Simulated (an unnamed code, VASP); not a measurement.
**One calculation of Li5Cl4, two programs**

```
CELL_PARAMETERS angstrom
6.24804 0.00000 0.00000
0.00000 17.13874 0.00000
0.00000 0.00000 3.58327
ATOMIC_POSITIONS crystal
Li 0.58277 0.68614 0.00000
Li 0.08277 0.81386 0.00000
Li 0.55588 0.90000 0.50000
Li 0.05588 0.60000 0.50000
Li 0.41723 0.31386 0.00000
Li 0.91723 0.18614 0.00000
Li 0.44412 0.10000 0.50000
Li 0.94412 0.40000 0.50000
Li 0.00000 0.00000 0.00000
Li 0.50000 0.50000 0.00000
Cl 0.45803 0.81487 0.00000
Cl 0.95803 0.68513 0.00000
Cl 0.45557 0.60402 0.50000
Cl 0.95557 0.89598 0.50000
Cl 0.54197 0.18513 0.00000
Cl 0.04197 0.31487 0.00000
Cl 0.54443 0.39598 0.50000
Cl 0.04443 0.10402 0.50000
```

Alike in both runs: functional PBE; k mesh 4 × 2 × 6; occupations gaussian, width 0.1 eV; no spin polarisation.

The unnamed code relaxed the structure, and its values are those at the end. VASP's run is a single point on that final structure, the one shown.

|  | VASP | unnamed code |
| --- | --- | --- |
| version | VASP 6.6.1 | unnamed code |
| potentials or method | VASP PAW PBE potentials, release 64 (Li_sv, Cl) | scalar-relativistic, plane waves, PAW |
| plane-wave cutoff (eV) | 520 | 420 |
| valence electrons in the cell | 86 | 86 |

VASP gave:

* gap on the k mesh at the Fermi level (eV): none
* rms of the force components (eV/Å): 0.012

Task: Estimate the unnamed code's values.

Result: gap on the k mesh at the Fermi level (eV): none; rms of the force components (eV/Å): 0.011.

A gap of «none» marks a metal or a gap that the smearing closes.

Noted on VASP's run: the cutoff is under 1.25 times that of the potentials, so the pressure is a little rough.

Cost of the runs:

- unnamed code: 17 min of wall time on 1 thread of an Arm Neoverse N1, started by `dft run input.yaml --threads 1 --pin off --max-ram 2560MiB --backend cpu --events-out ev --progress --plain --runs-dir out`.

Each time is that of a single run on a host shared with other jobs, which can slow it. The unnamed code's time covers its whole relaxation, of 18 steps. The unnamed code was a development build.
